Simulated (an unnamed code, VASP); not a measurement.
## SnO: VASP beside the unnamed code

File INCAR:

```
SYSTEM = SnO
PREC     = Accurate       ! precision mode
ENCUT    = 520            ! plane-wave cutoff, eV
EDIFF    = 1E-6           ! SCF threshold, eV
ISMEAR   = 0              ! smearing method
SIGMA    = 0.05           ! smearing width, eV
LREAL    = .False.        ! projectors in reciprocal space
LASPH    = .True.         ! aspherical terms in the spheres
NELM     = 120            ! most SCF steps
ALGO     = Normal         ! electronic algorithm
ISIF     = 2              ! what is computed and relaxed
LWAVE    = .False.        ! write WAVECAR
LCHARG   = .False.        ! write CHGCAR
LDIPOL   = .True.       
IDIPOL   = 3            
DIPOL    = 0.5 0.5 0.397
GGA      = PE             ! functional
IVDW     = 12             ! dispersion correction
NBANDS   = 50             ! bands
GGA_COMPAT= .False.      
NELMDL   = -8
```

KPOINTS

```
regular mesh
0
Gamma
  7 8 1
  0 0 0
```

Contents of POSCAR:

```
SnO
1.0
    3.9397257363      0.0000000000      0.0000000000
    0.0000000000      3.3762903393      0.0000000000
    0.0000000000      0.0000000000     22.8268120960
Sn O
4 4
Direct
    0.1289479772      0.2500000000      0.3138154385
    0.6289479772      0.7500000000      0.1971365945
    1.2956146439      1.0833333333      0.5969651846
    0.7956146439      0.5833333333      0.4802863405
    0.4310520228      0.7500000000      0.2846288094
   -0.0689479772      0.2500000000      0.2263232236
    0.9935105983      0.5833333333      0.5677785554
    1.4935105983      1.0833333333      0.5094729697
```

Input for the unnamed code:

```yaml
crystal:
  lattice:
    - [3.9397257363, 0.0, 0.0]
    - [0.0, 3.3762903393, 0.0]
    - [0.0, 0.0, 22.826812096]
  atoms:
    - { symbol: Sn, position: [0.1289479772, 0.25, 0.3138154385] }
    - { symbol: Sn, position: [0.6289479772, 0.75, 0.1971365945] }
    - { symbol: O, position: [0.4310520228, 0.75, 0.2846288094] }
    - { symbol: O, position: [-0.0689479772, 0.25, 0.2263232236] }
    - { symbol: Sn, position: [1.2956146439, 1.0833333333, 0.5969651846] }
    - { symbol: Sn, position: [0.7956146439, 0.5833333333, 0.4802863405] }
    - { symbol: O, position: [0.9935105983, 0.5833333333, 0.5677785554] }
    - { symbol: O, position: [1.4935105983, 1.0833333333, 0.5094729697] }
basis:
  ecutwfc: 420
kpoints:
  mp_grid: { grid: [7, 8, 1] }
hamiltonian:
  xc: pbe
  pseudopotentials: { kind: paw, paw: { folder: soft_1 } }
  dispersion: d3bj
scf:
  occupations: { method: gaussian, width: 0.05 }
output:
  forces: true
  eigenvalues: true
efield:
  axis: 3
  dipole_correction: true
  ramp_width: 0.04
```

Alike in both runs: task single point; functional PBE; dispersion D3(BJ); k mesh 7 × 8 × 1; occupations gaussian, width 0.05 eV; no spin polarisation.

|  | VASP | unnamed code |
| --- | --- | --- |
| version | VASP 6.6.1 | unnamed code |
| potentials or method | VASP PAW PBE potentials, release 64 (Sn_d, O), cutoff 520 eV | scalar-relativistic, plane waves, PAW |
| valence electrons in the cell | 80 | 80 |

The unnamed code gave:

```
gap on the k mesh at the Fermi level (eV) : 2.17
least direct gap on the mesh (eV)         : 2.51
rms of the force components (eV/Å)        : 0.020
```

Q: What did VASP give for the same quantities?

A: gap on the k mesh at the Fermi level (eV): 2.16; least direct gap on the mesh (eV): 2.50; rms of the force components (eV/Å): 0.045.

Cost of the runs:

- unnamed code: 13 s of wall time on 2 threads of an Intel Xeon 6975P-C (Granite Rapids), started by `dft run input.yaml --threads 2 --pin off --max-ram 6144MiB --backend cpu --events-out ev --progress --plain --runs-dir out`.

Each run was timed once on a host shared with other jobs, which can slow it. A run may also have computed things that aren't shown. The unnamed code was a development build. These times show the scale of the cost.
